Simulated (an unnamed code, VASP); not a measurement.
Two plane-wave programs on PbO

Contents of INCAR:

```
SYSTEM = PbO
PREC = Accurate
ENCUT = 520
EDIFF = 1E-7
ISMEAR = -1
SIGMA = 0.05
LREAL = .FALSE.
LASPH = .TRUE.
NELM = 60
ALGO = Normal
ISIF = 2
LWAVE = .FALSE.
LCHARG = .FALSE.
GGA = PE
NBANDS = 50
```

File KPOINTS:

```
Automatic mesh
0
G
  5 5 6
  0 0 0
```

Contents of POSCAR:

```
PbO
1.0
    5.8365625701      0.0000000000      0.0000000000
    0.0000000000      5.4392472148      0.0000000000
    0.0000000000      0.0000000000      4.7111668261
Pb O
4 4
Direct
    0.7690000000      0.5140000000      0.2500000000
    0.2310000000      0.4860000000      0.7500000000
    0.7690000000      0.9860000000      0.7500000000
    0.2310000000      0.0140000000      0.2500000000
    0.1320000000      0.5820000000      0.2500000000
    0.8680000000      0.4180000000      0.7500000000
    0.1320000000      0.9180000000      0.7500000000
    0.8680000000      0.0820000000      0.2500000000
```

Contents of input.yaml:

```yaml
crystal:
  lattice:
    - [5.8365625701, 0.0, 0.0]
    - [0.0, 5.4392472148, 0.0]
    - [0.0, 0.0, 4.7111668261]
  atoms:
    - { symbol: Pb, position: [0.769, 0.514, 0.25] }
    - { symbol: Pb, position: [0.231, 0.486, 0.75] }
    - { symbol: Pb, position: [0.769, 0.986, 0.75] }
    - { symbol: Pb, position: [0.231, 0.014, 0.25] }
    - { symbol: O, position: [0.132, 0.582, 0.25] }
    - { symbol: O, position: [0.868, 0.418, 0.75] }
    - { symbol: O, position: [0.132, 0.918, 0.75] }
    - { symbol: O, position: [0.868, 0.082, 0.25] }
hamiltonian:
  xc: pbe
  pseudopotentials: { kind: paw }
kpoints:
  mp_grid: { grid: [5, 5, 6] }
scf:
  occupations: { method: fermi_dirac, width: 0.05 }
output:
  forces: true
  stress: true
  eigenvalues: true
```

Alike in both runs: task single point; functional PBE; k mesh 5 × 5 × 6; occupations fermi-dirac, width 0.05 eV; no spin polarisation.

|  | VASP | unnamed code |
| --- | --- | --- |
| version | VASP 6.6.1 | unnamed code |
| potentials or method | VASP PAW PBE potentials, release 64 (Pb_d, O) | unnamed-code PAW |
| plane-wave cutoff (eV) | 520 | 420 |
| valence electrons in the cell | 80 | 80 |

|  | VASP | unnamed code | unnamed code less VASP |
| --- | --- | --- | --- |
| gap on the k mesh at the Fermi level (eV) | 1.99 | 1.99 | +0.003 |
| least direct gap on the mesh (eV) | 2.17 | 2.17 | +0.002 |
| pressure (GPa) | 4.3 | 4.2 | -0.06 |
| traceless stress, the component that is largest in VASP (GPa) | 4.91 | 4.73 | -0.175 |
| rms of the force components (eV/Å) | 0.586 | 0.571 | -0.0154 |

Atom by atom the forces differ by 0.023 eV/Å (rms over components).

Spin-orbit coupling is off throughout. Noted on the unnamed code's run: odd divisions of the mesh miss points on the zone boundary, where band edges often lie, so the gap on the mesh can be too wide.

Run times:

- unnamed code: 3.8 s of wall time on 4 threads of an Arm Neoverse V1, started by `dft run input.yaml --threads 4 --pin off --max-ram 11264MiB --backend cpu --events-out ev --progress --plain --runs-dir out`.

Each time is that of a single run on a host shared with other jobs, which can slow it. A run may also have computed things that aren't shown. The unnamed code was a development build.
